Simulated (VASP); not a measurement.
# Cs (Im-3m) in VASP: further runs, part 2 of 2

VASP 6.6.1. Earlier steps stand in the parts before.

## (3) Electric field gradients, r2SCAN

This run uses another cell than the first one, of 122.48 Å³/atom.

Input file POSCAR:

```
Cs
1.0
   -3.1284650614      3.1284650614      3.1284650614
    3.1284650614     -3.1284650614      3.1284650614
    3.1284650614      3.1284650614     -3.1284650614
Cs
1
Direct
    0.0000000000      0.0000000000      0.0000000000
```

Input file INCAR.step1:

```
ALGO = Normal
EDIFF = 1E-5
ENCUT = 440
GGA = PE
GGA_COMPAT = False
ISMEAR = -1
LASPH = True
LCHARG = False
LREAL = False
LWAVE = True
NBANDS = 10
NELM = 120
PREC = Accurate
SIGMA = 0.03
```

Input file INCAR.step2:

```
ALGO = Normal
EDIFF = 1E-8
ENCUT = 440
GGA_COMPAT = False
ISIF = 2
ISMEAR = -1
ISTART = 1
LASPH = True
LCHARG = False
LEFG = True
LMIXTAU = True
LREAL = False
LWAVE = False
METAGGA = R2SCAN
NBANDS = 10
NELM = 120
PREC = Accurate
SIGMA = 0.03
```

Input file KPOINTS:

```
k-points
0
Gamma
  9 9 9
```

Potentials or basis: VASP PAW PBE potentials, release 64 (Cs_sv).

On the command line:

```console
> cat potpaw_PBE.64/Cs_sv/POTCAR > POTCAR
> cp INCAR.step1 INCAR
> mpirun -np 1 vasp_std > vasp.out
> cp INCAR.step2 INCAR
> mpirun -np 1 vasp_std > vasp.out
```

OUTCAR:

```text
EDIFF = 1E-8
   ENCUT = 440
   ISIF = 2
   ISMEAR = -1
   ISTART = 1
   LASPH = True
   LREAL = False
   METAGGA = R2SCAN
   NELM = 120
   PREC = Accurate

 ion  position               nearest neighbor table
   1  0.000  0.000  0.000-

  LATTYP: Found a body centered cubic cell.
 ALAT       =     6.2569301228

  Lattice vectors:

 A1 = (  -3.1284650614,   3.1284650614,   3.1284650614)
 A2 = (   3.1284650614,  -3.1284650614,   3.1284650614)
 A3 = (   3.1284650614,   3.1284650614,  -3.1284650614)

Analysis of symmetry for initial positions (statically):
=====================================================================
 Subroutine PRICEL returns:
 Original cell was already a primitive cell.

 Routine SETGRP: Setting up the symmetry group for a
 body centered cubic supercell.

 Subroutine GETGRP returns: Found 48 space group operations
 (whereof 48 operations were pure point group operations)
 out of a pool of 48 trial point group operations.

The static configuration has the point symmetry O_h .

Analysis of symmetry for dynamics (positions and initial velocities):
=====================================================================
 Subroutine PRICEL returns:
 Original cell was already a primitive cell.

 Routine SETGRP: Setting up the symmetry group for a
 body centered cubic supercell.

 Subroutine GETGRP returns: Found 48 space group operations
 (whereof 48 operations were pure point group operations)
 out of a pool of 48 trial point group operations.

The dynamic configuration has the point symmetry O_h .

 Subroutine INISYM returns: Found 48 space group operations
 (whereof 48 operations are pure point group operations),
[... 148 lines left out ...]

 k-point     1 :       0.0000    0.0000    0.0000
  band No.  band energies     occupation
      1     -24.4420      2.00000
      2     -10.8180      2.00000
      3     -10.8180      2.00000
      4     -10.8180      2.00000
      5      -1.3269      2.00000
      6       3.1614      0.00000
      7       3.1614      0.00000
      8       3.1614      0.00000
      9       3.9947      0.00000
     10       3.9947      0.00000
[... 287 lines left out ...]
 k-point    24 :      -0.4444   -0.4444    0.1111
  band No.  band energies     occupation
      1     -24.4356      2.00000
      2     -10.9190      2.00000
      3     -10.8712      2.00000
      4     -10.8356      2.00000
      5       0.8655      0.00000
      6       1.1245      0.00000
      7       2.1665      0.00000
      8       3.2446      0.00000
      9       4.2231      0.00000
     10       5.0005      0.00000

 [... further k-points ...]
[... 5 lines left out ...]
  --------------------------------------------------------------------------------------
  -------------------------------------------------------------------------------------
  Total       -0.0065995     -0.0065995     -0.0065995      0.0000000      0.0000000     -0.0000000
  in kB       -0.0863306     -0.0863306     -0.0863306      0.0000000      0.0000000     -0.0000000
  external PRESSURE =      -0.0863306 kB  Pullay stress =       0.0000000 kB

 VOLUME and BASIS-vectors are now :
 -----------------------------------------------------------------------------
  energy-cutoff  :      440.00
  volume of cell :      122.48
      direct lattice vectors                 reciprocal lattice vectors
    -3.128465061  3.128465061  3.128465061     0.000000000  0.159822785  0.159822785
     3.128465061 -3.128465061  3.128465061     0.159822785  0.000000000  0.159822785
     3.128465061  3.128465061 -3.128465061     0.159822785  0.159822785  0.000000000

 POSITION                                       TOTAL-FORCE (eV/Angst)
 -----------------------------------------------------------------------------------
      0.00000      0.00000      0.00000        -0.000000     -0.000000      0.000000
 -----------------------------------------------------------------------------------
    total drift:                               -0.000000      0.000000     -0.000000

  FREE ENERGIE OF THE ION-ELECTRON SYSTEM (eV)
  ---------------------------------------------------
  free  energy   TOTEN  =       -25.0218858978 eV

  energy  without entropy=      -25.0184364766  energy(sigma->0) =      -25.02016119

 Electric field gradients (V/A^2)
---------------------------------------------------------------------
 ion       V_xx      V_yy      V_zz      V_xy      V_xz      V_yz
---------------------------------------------------------------------
   1       0.000    -0.000     0.000     0.000     0.000     0.000
---------------------------------------------------------------------

 Electric field gradients after diagonalization (V/A^2)
 (convention: |V_zz| > |V_xx| > |V_yy|)
----------------------------------------------------------------------
 ion       V_xx      V_yy      V_zz     asymmetry (V_yy - V_xx)/ V_zz
----------------------------------------------------------------------
   1      -0.000    -0.000     0.001       0.000
----------------------------------------------------------------------

           NMR quadrupolar parameters

 Cq : quadrupolar parameter    Cq=e*Q*V_zz/h
 eta: asymmetry parameters     (V_yy - V_xx)/ V_zz
 Q  : nuclear electric quadrupole moment in mb (millibarn)
----------------------------------------------------------------------
 ion       Cq(MHz)       eta       Q (mb)
----------------------------------------------------------------------
   1       0.000       0.000       1.000
----------------------------------------------------------------------
```

OSZICAR.step1:

```text
N       E                     dE             d eps       ncg     rms          rms(c)
DAV:   1     0.497660826284E+02    0.49766E+02   -0.26779E+03   700   0.551E+02
DAV:   2     0.372699199862E+01   -0.46039E+02   -0.45023E+02   912   0.102E+02
DAV:   3    -0.789414408978E+00   -0.45164E+01   -0.45129E+01   812   0.389E+01
DAV:   4    -0.850187430745E+00   -0.60773E-01   -0.60759E-01   916   0.533E+00
DAV:   5    -0.850467932112E+00   -0.28050E-03   -0.28050E-03   946   0.315E-01    0.130E-01
DAV:   6    -0.851292065921E+00   -0.82413E-03   -0.12835E-03   908   0.172E-01    0.914E-02
DAV:   7    -0.852506675495E+00   -0.12146E-02   -0.36904E-03   776   0.301E-01    0.350E-02
DAV:   8    -0.852589977088E+00   -0.83302E-04   -0.12445E-04   804   0.670E-02    0.412E-03
DAV:   9    -0.852591510621E+00   -0.15335E-05   -0.35021E-06   648   0.994E-03
   1 F= -.85259151E+00 E0= -.85067271E+00  d E =-.383761E-02
```

Wall time 3.3 min (1 thread of Intel Xeon 8481C, shared host); peak memory 0.26 GiB.

Results:

* Free energy: -25.0219 eV
* Pressure: 0.0 GPa
* Band gap on the k mesh: zero (an odd number of electrons rules out a gap without spin polarisation)
* Largest electric field gradient by atom: under 0.05 V/Å² on every atom

Levels at points of the mesh, in eV from the Fermi level:
```
           k point  band 1  band 2  band 3  band 4  band 5  band 6  band 7  band 8  band 9  band 10
(0.00, 0.00, 0.00)  -24.83  -11.21  -11.21  -11.21   -1.72    2.77    2.77    2.77    3.60     3.60
```

Caveat: the PAW data sets were made with another functional, which shifts forces and pressure a little; spin-orbit coupling is left out, which moves the levels of the heavy elements.

## (4) Electric field gradients, PBE

This run uses another cell than the first one, of 122.48 Å³/atom.

Input file INCAR:

```
SYSTEM = Cs
PREC = Accurate ; ENCUT = 400
EDIFF = 1E-8 ; ISMEAR = -1
SIGMA = 0.03 ; LREAL = .False.
LASPH = .True. ; NELM = 120
ALGO = Normal ; ISIF = 2
LWAVE = .False. ; LCHARG = .False.
GGA = PE ; LEFG = .True.
NBANDS = 10 ; GGA_COMPAT = .False.
```

Input file KPOINTS:

```
regular mesh
0
Gamma
  9 9 9
  0 0 0
```

POSCAR is that of step 3.

Potentials or basis: VASP PAW PBE potentials, release 64 (Cs_sv).

On the command line:

```console
> cat potpaw_PBE.64/Cs_sv/POTCAR > POTCAR
> mpirun -np 1 vasp_std > vasp.out
```

OUTCAR:

```text
SYSTEM = Cs
   PREC = Accurate
   ENCUT = 400
   EDIFF = 1E-8
   ISMEAR = -1
   LREAL = .False.
   LASPH = .True.
   NELM = 120
   ISIF = 2
   GGA = PE

 ion  position               nearest neighbor table
   1  0.000  0.000  0.000-

  LATTYP: Found a body centered cubic cell.
 ALAT       =     6.2569301228

  Lattice vectors:

 A1 = (  -3.1284650614,   3.1284650614,   3.1284650614)
 A2 = (   3.1284650614,  -3.1284650614,   3.1284650614)
 A3 = (   3.1284650614,   3.1284650614,  -3.1284650614)

Analysis of symmetry for initial positions (statically):
=====================================================================
 Subroutine PRICEL returns:
 Original cell was already a primitive cell.

 Routine SETGRP: Setting up the symmetry group for a
 body centered cubic supercell.

 Subroutine GETGRP returns: Found 48 space group operations
 (whereof 48 operations were pure point group operations)
 out of a pool of 48 trial point group operations.

The static configuration has the point symmetry O_h .

Analysis of symmetry for dynamics (positions and initial velocities):
=====================================================================
 Subroutine PRICEL returns:
 Original cell was already a primitive cell.

 Routine SETGRP: Setting up the symmetry group for a
 body centered cubic supercell.

 Subroutine GETGRP returns: Found 48 space group operations
 (whereof 48 operations were pure point group operations)
 out of a pool of 48 trial point group operations.

The dynamic configuration has the point symmetry O_h .

 Subroutine INISYM returns: Found 48 space group operations
 (whereof 48 operations are pure point group operations),
 and found     1 'primitive' translations
[... 148 lines left out ...]
  band No.  band energies     occupation
      1     -23.5935      2.00000
      2     -10.3461      2.00000
      3     -10.3461      2.00000
      4     -10.3461      2.00000
      5      -1.3129      2.00000
      6       2.7553      0.00000
      7       2.7553      0.00000
      8       2.7553      0.00000
      9       3.5678      0.00000
     10       3.5678      0.00000
[... 287 lines left out ...]
 k-point    24 :      -0.4444   -0.4444    0.1111
  band No.  band energies     occupation
      1     -23.5876      2.00000
      2     -10.4453      2.00000
      3     -10.3994      2.00000
      4     -10.3637      2.00000
      5       0.7112      0.00000
      6       1.0847      0.00000
      7       1.8995      0.00000
      8       2.8576      0.00000
      9       3.7775      0.00000
     10       4.4191      0.00000

 [... further k-points ...]
[... 5 lines left out ...]
  --------------------------------------------------------------------------------------
  -------------------------------------------------------------------------------------
  Total       -0.0734222     -0.0734222     -0.0734222      0.0000000      0.0000000     -0.0000000
  in kB       -0.9604709     -0.9604709     -0.9604709      0.0000000      0.0000000     -0.0000000
  external PRESSURE =      -0.9604709 kB  Pullay stress =       0.0000000 kB

 VOLUME and BASIS-vectors are now :
 -----------------------------------------------------------------------------
  energy-cutoff  :      400.00
  volume of cell :      122.48
      direct lattice vectors                 reciprocal lattice vectors
    -3.128465061  3.128465061  3.128465061     0.000000000  0.159822785  0.159822785
     3.128465061 -3.128465061  3.128465061     0.159822785  0.000000000  0.159822785
     3.128465061  3.128465061 -3.128465061     0.159822785  0.159822785  0.000000000

 POSITION                                       TOTAL-FORCE (eV/Angst)
 -----------------------------------------------------------------------------------
      0.00000      0.00000      0.00000         0.000000      0.000000      0.000000
 -----------------------------------------------------------------------------------
    total drift:                               -0.000000      0.000000      0.000000

  FREE ENERGIE OF THE ION-ELECTRON SYSTEM (eV)
  ---------------------------------------------------
  free  energy   TOTEN  =        -0.8525217772 eV

  energy  without entropy=       -0.8486843853  energy(sigma->0) =       -0.85060308

 Electric field gradients (V/A^2)
---------------------------------------------------------------------
 ion       V_xx      V_yy      V_zz      V_xy      V_xz      V_yz
---------------------------------------------------------------------
   1       0.000    -0.000    -0.000    -0.000    -0.000    -0.000
---------------------------------------------------------------------

 Electric field gradients after diagonalization (V/A^2)
 (convention: |V_zz| > |V_xx| > |V_yy|)
----------------------------------------------------------------------
 ion       V_xx      V_yy      V_zz     asymmetry (V_yy - V_xx)/ V_zz
----------------------------------------------------------------------
   1       0.000     0.000    -0.001       0.000
----------------------------------------------------------------------

           NMR quadrupolar parameters

 Cq : quadrupolar parameter    Cq=e*Q*V_zz/h
 eta: asymmetry parameters     (V_yy - V_xx)/ V_zz
 Q  : nuclear electric quadrupole moment in mb (millibarn)
----------------------------------------------------------------------
 ion       Cq(MHz)       eta       Q (mb)
----------------------------------------------------------------------
   1      -0.000       0.000       1.000
----------------------------------------------------------------------
```

OSZICAR:

```text
N       E                     dE             d eps       ncg     rms          rms(c)
DAV:   1     0.480357978331E+02    0.48036E+02   -0.24541E+03   700   0.503E+02
DAV:   2     0.390109981443E+01   -0.44135E+02   -0.43167E+02   870   0.102E+02
DAV:   3    -0.783440359681E+00   -0.46845E+01   -0.46799E+01   794   0.380E+01
DAV:   4    -0.850105909323E+00   -0.66666E-01   -0.66649E-01   902   0.548E+00
DAV:   5    -0.850426173182E+00   -0.32026E-03   -0.32026E-03   934   0.352E-01    0.132E-01
DAV:   6    -0.851243913879E+00   -0.81774E-03   -0.12821E-03   894   0.170E-01    0.916E-02
DAV:   7    -0.852436617005E+00   -0.11927E-02   -0.36540E-03   766   0.294E-01    0.354E-02
DAV:   8    -0.852520800484E+00   -0.84183E-04   -0.12608E-04   792   0.661E-02    0.408E-03
DAV:   9    -0.852522281187E+00   -0.14807E-05   -0.34731E-06  1100   0.978E-03    0.269E-03
DAV:  10    -0.852521630171E+00    0.65102E-06   -0.83174E-07   794   0.409E-03    0.388E-04
DAV:  11    -0.852521678047E+00   -0.47876E-07   -0.28878E-08   886   0.950E-04    0.235E-04
DAV:  12    -0.852521780887E+00   -0.10284E-06   -0.78519E-09   798   0.430E-04    0.242E-05
DAV:  13    -0.852521777159E+00    0.37281E-08   -0.17537E-10   408   0.601E-05
   1 F= -.85252178E+00 E0= -.85060308E+00  d E =-.383739E-02
```

It used 21 s of CPU time on 1 thread of Intel Xeon 8481C, on a shared host.

What came out:

- Free energy: -0.8525 eV
- Pressure: -0.1 GPa
- Band gap on the k mesh: zero (an odd number of electrons rules out a gap without spin polarisation)
- Largest electric field gradient by atom: under 0.05 V/Å² on every atom

Caveat: spin-orbit coupling is left out, which moves the levels of the heavy elements.

## (5) Overview

| level | cell | cutoff (eV) | gap on the mesh (eV) | pressure (GPa) |
| --- | --- | --- | --- | --- |
| r2SCAN | a = 5.382 Å, angles 109.5°, 1 atom | 440 | none | 0.0 |
| r2SCAN | a = 5.419 Å, angles 109.5°, 1 atom | 440 | none | 0.0 |
| PBE | a = 5.419 Å, angles 109.5°, 1 atom | 400 | none | -0.1 |

Alike in all rows: task electric field gradients; potentials or basis VASP PAW PBE potentials, release 64 (Cs_sv); no spin polarisation; k mesh 9 × 9 × 9; smearing fermi-dirac 0.03 eV.

Caveats: spin-orbit coupling is left out, which moves the levels of the heavy elements; the PAW data sets were made with another functional, which shifts forces and pressure a little (at least some runs).

Total energies depend on the potentials used, so only differences within one code and one set of settings carry meaning.
